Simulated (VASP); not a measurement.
# AcC (Pm-3m) in VASP: further runs, part 2 of 2

VASP 6.6.1. The steps go on from the part before.

### Step 3. Single point, PBE

This run uses another cell than the first one, of 19.52 Å³/atom.

INCAR

```
PREC = Accurate ; ENCUT = 520
EDIFF = 1E-6 ; ISMEAR = 0
SIGMA = 0.05 ; LREAL = False
LASPH = True ; NELM = 100
ALGO = Normal ; ISIF = 2
LWAVE = False ; LCHARG = False
GGA = PE ; NBANDS = 14
```

KPOINTS

```
regular mesh
0
Gamma
  10 10 10
```

POSCAR

```
AcC
1.0
    3.3925760738      0.0000000000      0.0000000000
    0.0000000000      3.3925760738      0.0000000000
    0.0000000000      0.0000000000      3.3925760738
Ac C
1 1
Direct
    0.0000000000      0.0000000000      0.0000000000
    0.5000000000      0.5000000000      0.5000000000
```

Potentials or basis: VASP PAW PBE potentials, release 64 (Ac, C).

Started as:

```sh
$ cat potpaw_PBE.64/Ac/POTCAR potpaw_PBE.64/C/POTCAR > POTCAR
$ mpirun -np 1 vasp_std > vasp.out
```

OUTCAR:

```text
PREC = Accurate
   ENCUT = 520
   EDIFF = 1E-6
   ISMEAR = 0
   LREAL = False
   LASPH = True
   NELM = 100
   ISIF = 2
   GGA = PE

 ion  position               nearest neighbor table
   1  0.000  0.000  0.000-
   2  0.500  0.500  0.500-

  LATTYP: Found a simple cubic cell.
 ALAT       =     3.3925760738

  Lattice vectors:

 A1 = (   3.3925760738,   0.0000000000,   0.0000000000)
 A2 = (   0.0000000000,   3.3925760738,   0.0000000000)
 A3 = (   0.0000000000,   0.0000000000,   3.3925760738)

Analysis of symmetry for initial positions (statically):
=====================================================================
 Subroutine PRICEL returns:
 Original cell was already a primitive cell.

 Routine SETGRP: Setting up the symmetry group for a
 simple cubic supercell.

 Subroutine GETGRP returns: Found 48 space group operations
 (whereof 48 operations were pure point group operations)
 out of a pool of 48 trial point group operations.

The static configuration has the point symmetry O_h .

Analysis of symmetry for dynamics (positions and initial velocities):
=====================================================================
 Subroutine PRICEL returns:
 Original cell was already a primitive cell.

 Routine SETGRP: Setting up the symmetry group for a
 simple cubic supercell.

 Subroutine GETGRP returns: Found 48 space group operations
 (whereof 48 operations were pure point group operations)
 out of a pool of 48 trial point group operations.

The dynamic configuration has the point symmetry O_h .

 Subroutine INISYM returns: Found 48 space group operations
 (whereof 48 operations are pure point group operations),
 and found     1 'primitive' translations

----------------------------------------------------------------------------------------

                                     Primitive cell

  volume of cell :      39.0471

  direct lattice vectors                    reciprocal lattice vectors
     3.392576074  0.000000000  0.000000000     0.294761261  0.000000000  0.000000000
     0.000000000  3.392576074  0.000000000     0.000000000  0.294761261  0.000000000
     0.000000000  0.000000000  3.392576074     0.000000000  0.000000000  0.294761261

  length of vectors
     3.392576074  3.392576074  3.392576074     0.294761261  0.294761261  0.294761261

  position of ions in fractional coordinates (direct lattice)
     0.000000000  0.000000000  0.000000000
     0.500000000  0.500000000  0.500000000

  ion indices of the primitive-cell ions
   primitive index   ion index
                 1           1
                 2           2

----------------------------------------------------------------------------------------

 KPOINTS: regular mesh

Automatic generation of k-mesh.
 Grid dimensions read from file:
 generate k-points for:   10   10   10

 Generating k-lattice:

  Cartesian coordinates                     Fractional coordinates (reciprocal lattice)
     0.029476126  0.000000000  0.000000000     0.100000000  0.000000000  0.000000000
     0.000000000  0.029476126  0.000000000     0.000000000  0.100000000  0.000000000
     0.000000000  0.000000000  0.029476126     0.000000000  0.000000000  0.100000000

  Length of vectors
     0.029476126  0.029476126  0.029476126

  Shift w.r.t. Gamma in fractional coordinates (k-lattice)
     0.000000000  0.000000000  0.000000000

 Subroutine IBZKPT returns following result:
 ===========================================

 Found     56 irreducible k-points:

 Following reciprocal coordinates:
            Coordinates               Weight
  0.000000  0.000000  0.000000      1.000000
  0.100000  0.000000  0.000000      6.000000
  0.200000  0.000000  0.000000      6.000000
  0.300000  0.000000  0.000000      6.000000
  0.400000  0.000000  0.000000      6.000000
  0.500000  0.000000  0.000000      3.000000
[... 16 lines left out ...]
  0.200000  0.100000  0.100000     24.000000
  0.300000  0.100000  0.100000     24.000000
 [... further k-points ...]
   k-points           NKPTS =     56   k-points in BZ     NKDIM =     56   number of bands    NBANDS=     14
   number of dos      NEDOS =    301   number of ions     NIONS =      2
   total plane-waves  NPLWV =  21952
   dimension x,y,z NGX =    28 NGY =   28 NGZ =   28
   dimension x,y,z NGXF=    56 NGYF=   56 NGZF=   56
   ions per type =               1   1
   NGX,Y,Z   is equivalent  to a cutoff of  13.72, 13.72, 13.72 a.u.
   NGXF,Y,Z  is equivalent  to a cutoff of  27.44, 27.44, 27.44 a.u.
 SYSTEM =  unknown system
   PREC   = accura    normal or accurate (medium, high low for compatibility)
   ISTART =      0    job   : 0-new  1-cont  2-samecut
   ICHARG =      2    charge: 1-file 2-atom 10-const
   ISPIN  =      1    spin polarized calculation?
   LNONCOLLINEAR =      F non collinear calculations
   LSORBIT =      F    spin-orbit coupling
   LASPH  =      T    aspherical Exc in radial PAW
   ENCUT  =  520.0 eV  38.22 Ry    6.18 a.u.   6.31  6.31  6.31*2*pi/ulx,y,z
   NELM   =    100;   NELMIN=  2; NELMDL= -5     # of ELM steps
   EDIFF  = 0.1E-05   stopping-criterion for ELM
   LREAL  =      F    real-space projection
   EDIFFG = 0.1E-04   stopping-criterion for IOM
   NSW    =      0    number of steps for IOM
   IBRION =     -1    ionic relax: 0-MD 1-quasi-New 2-CG
   NFREE  =      0    steps in history (QN), initial steepest desc. (CG)
   ISIF   =      2    stress and relaxation
   ISYM   =      2    0-nonsym 1-usesym 2-fastsym
   POTIM  = 0.5000    time-step for ionic-motion
   TEBEG  =    0.0;   TEEND  =   0.0 temperature during run
   PSTRESS=    0.0 pullay stress
   NELECT =      15.0000    total number of electrons
   NUPDOWN=      -1.0000    fix difference up-down
   EMIN   =  10.00;   EMAX   =-10.00  energy-range for DOS
   EFERMI =   0.00;   METHOD = LEGACY
   ISMEAR =     0;   SIGMA  =   0.05  broadening in eV -4-tet -1-fermi 0-gaus
   EFERMI_NEDOS =   21; number of points for ismear=-14 and -15
   IALGO  =     38    algorithm
   IMIX   =      4    mixing-type and parameters
     AMIX     =   0.40;   BMIX     =  1.00
     AMIX_MAG =   1.60;   BMIX_MAG =  1.00
  volume/ion in A,a.u.               =      19.52       131.75
  Fermi-wavevector in a.u.,A,eV,Ry     =   1.190079  2.248923 19.269756  1.416287
  Thomas-Fermi vector in A             =   2.326171
   LORBIT       =      0    0 simple, 1 ext, 2 COOP (PROOUT), +10 PAW based schemes
   GGA     = PE    functional components
   LHFCALC =     F    Hartree Fock is set to
   AEXX    =    0.0000 exact exchange contribution
   IVDW    =     0    specifies the selected vdW correction
   LEPSILON=     F    determine dielectric tensor
   LRPA    =     F    only Hartree local field effects (RPA)
 non-spin polarized calculation
 Gauss-broadening in eV      SIGMA  =   0.05
  energy-cutoff  :      520.00
  volume of cell :       39.05
 maximum number of plane-waves:      1068
 NGX is ok and might be reduce to    28
   NGX = 13   NGY = 13   NGZ = 13

 number of electron      15.0000001 magnetization

 Free energy of the ion-electron system (eV)
  ---------------------------------------------------
  ext. energy  EPLUGINS =         0.00000000
  ---------------------------------------------------
  free energy    TOTEN  =       -11.42248711 eV

  energy without entropy =      -11.41885374  energy(sigma->0) =      -11.42067042

 E-fermi :   7.9275     XC(G=0): -11.2092

 val. band max:        7.9235920161   @ k =   0.5000   0.1000   0.1000
 cond. band min:       7.9342925641   @ k =   0.3000   0.1000   0.0000
 fundamental gap:      0.0107005480
 Fermi energy:         7.9274787705

 k-point     1 :       0.0000    0.0000    0.0000
  band No.  band energies     occupation
      1     -26.7965      2.00000
      2      -5.5479      2.00000
      3      -5.5479      2.00000
      4      -5.5479      2.00000
      5      -1.8248      2.00000
      6       7.4852      2.00000
      7       7.4852      2.00000
      8       8.7455      0.00000
      9       8.7455      0.00000
     10       8.7455      0.00000
     11      12.8767      0.00000
     12      13.4906      0.00000
     13      13.4906      0.00000
     14      13.4906      0.00000
[... 375 lines left out ...]
 k-point    24 :       0.3000    0.1000    0.1000
  band No.  band energies     occupation
      1     -26.6199      2.00000
      2      -7.5173      2.00000
      3      -5.6742      2.00000
      4      -5.5716      2.00000
      5      -0.0910      2.00000
      6       5.7831      2.00000
      7       7.3492      2.00000
      8       8.1162      0.00000
      9       8.8799      0.00000
     10      11.1884      0.00000
     11      12.5629      0.00000
     12      12.7798      0.00000
     13      13.6903      0.00000
     14      14.1659      0.00000

 [... further k-points ...]
[... 5 lines left out ...]
  --------------------------------------------------------------------------------------
  -------------------------------------------------------------------------------------
  Total        0.5089206      0.5089206      0.5089206      0.0000000      0.0000000      0.0000000
  in kB       20.8819861     20.8819861     20.8819861      0.0000000      0.0000000      0.0000000
  external PRESSURE =      20.8819861 kB  Pullay stress =       0.0000000 kB

 VOLUME and BASIS-vectors are now :
 -----------------------------------------------------------------------------
  energy-cutoff  :      520.00
  volume of cell :       39.05
      direct lattice vectors                 reciprocal lattice vectors
     3.392576074  0.000000000  0.000000000     0.294761261  0.000000000  0.000000000
     0.000000000  3.392576074  0.000000000     0.000000000  0.294761261  0.000000000
     0.000000000  0.000000000  3.392576074     0.000000000  0.000000000  0.294761261

 POSITION                                       TOTAL-FORCE (eV/Angst)
 -----------------------------------------------------------------------------------
      0.00000      0.00000      0.00000         0.000000      0.000000      0.000000
      1.69629      1.69629      1.69629         0.000000      0.000000      0.000000
 -----------------------------------------------------------------------------------
    total drift:                                0.000000      0.000000      0.000000

  FREE ENERGIE OF THE ION-ELECTRON SYSTEM (eV)
  ---------------------------------------------------
  free  energy   TOTEN  =       -11.4224871105 eV

  energy  without entropy=      -11.4188537390  energy(sigma->0) =      -11.42067042
```

stdout:

```text
POSCAR found type information on POSCAR AcC
 POSCAR found :  2 types and       2 ions
 scaLAPACK will be used
 LDA part: xc-table for (Slater+PW92), standard interpolation
 POSCAR, INCAR and KPOINTS ok, starting setup
 FFT: planning ... GRIDC
 FFT: planning ... GRID_SOFT
 FFT: planning ... GRID
 WAVECAR not read
 entering main loop
```

Run time: 14 s. Hardware: 1 thread of Intel Xeon 6975P-C (Granite Rapids), shared host; peak memory 0.19 GiB.

Results:

```
Free energy            : -11.4225 eV
Pressure               : 2.1 GPa
Band gap on the k mesh : zero (an odd number of electrons rules out a gap without spin polarisation)
```

Caveat: spin-orbit coupling is left out, which moves the levels of the heavy elements; an odd number of electrons without spin polarisation forces a metal; a magnetic or distorted state may lie lower.
